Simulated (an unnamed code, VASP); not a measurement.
## ZrO2: VASP beside the unnamed code

File INCAR:

```
  PREC = Accurate
  ENCUT = 600
  EDIFF = 1E-6
  ISMEAR = 0
  SIGMA = 0.05
  LREAL = F
  LASPH = T
  NELM = 120
  ALGO = Normal
  ISIF = 2
  LWAVE = F
  LCHARG = F
  GGA = PS
  NBANDS = 19
  GGA_COMPAT = F
```

File KPOINTS:

```
regular mesh
0
Gamma
  8 8 8
```

Contents of POSCAR:

```
ZrO2
1.0
    0.0000000000      2.5321097287      2.5321097287
    2.5321097287      0.0000000000      2.5321097287
    2.5321097287      2.5321097287      0.0000000000
Zr O
1 2
Direct
    0.0000000000      0.0000000000      0.0000000000
    0.2450239123      0.2450239123      0.2549760877
    0.7549760877      0.7549760877      0.7450239123
```

Input for the unnamed code:

```yaml
crystal:
  lattice:
    - [0.0, 2.5321097287, 2.5321097287]
    - [2.5321097287, 0.0, 2.5321097287]
    - [2.5321097287, 2.5321097287, 0.0]
  atoms:
    - { symbol: Zr, position: [0.0, 0.0, 0.0] }
    - { symbol: O, position: [0.2450239123, 0.2450239123, 0.2549760877] }
    - { symbol: O, position: [0.7549760877, 0.7549760877, 0.7450239123] }
basis:
  ecutwfc: 520.0
kpoints:
  mp_grid: { grid: [8, 8, 8] }
hamiltonian:
  xc: pbesol
  pseudopotentials: { kind: paw, paw: { folder: soft_1 } }
scf:
  occupations: { method: gaussian, width: 0.05 }
output:
  forces: true
  stress: true
  eigenvalues: true
```

Change from the starting cell: mode 4 frozen in at +0.000 Å and mode 9 at -0.025 Å (largest displacements).

Alike in both runs: task single point; functional PBEsol; k mesh 8 × 8 × 8; occupations gaussian, width 0.05 eV; no spin polarisation.

```csv
,VASP,unnamed code
version,VASP 6.6.1,unnamed code
potentials or method,"VASP PAW PBE potentials, release 64 (Zr_sv, O), cutoff 600 eV","scalar-relativistic, plane waves, PAW"
valence electrons in the cell,24,24
```

|  | VASP | unnamed code | unnamed code less VASP |
| --- | --- | --- | --- |
| gap on the k mesh at the Fermi level (eV) | 3.32 | 3.32 | +0.008 |
| least direct gap on the mesh (eV) | 3.75 | 3.75 | +0.004 |
| pressure (GPa) | 0.4 | 0.1 | -0.22 |
| traceless stress, the component that is largest in VASP (GPa) | 1.83 | 1.78 | -0.049 |
| rms of the force components (eV/Å) | 0.226 | 0.224 | -0.0014 |

VASP's potentials were made for PBE, not for PBEsol, and the unnamed code warns of the same on its side. Atom by atom the forces differ by 0.001 eV/Å (rms over components).

Time and hardware:

|  | VASP | unnamed code |
| --- | --- | --- |
| wall time | not given | 6.1 s |
| run on | 1 core | 1 thread |
| processor | Intel Xeon 6975P-C (Granite Rapids) | Arm Neoverse N1 |
| launch command | `mpirun -np 1 vasp_std > vasp.out` | `dft run input.yaml --threads 1 --pin off --max-ram 2048MiB --backend cpu --events-out ev --progress --plain --runs-dir out` |

Each time is that of a single run on a shared host, so it is rough. A run may also have computed things that aren't shown. The unnamed code was a development build. These times show the scale of the cost.
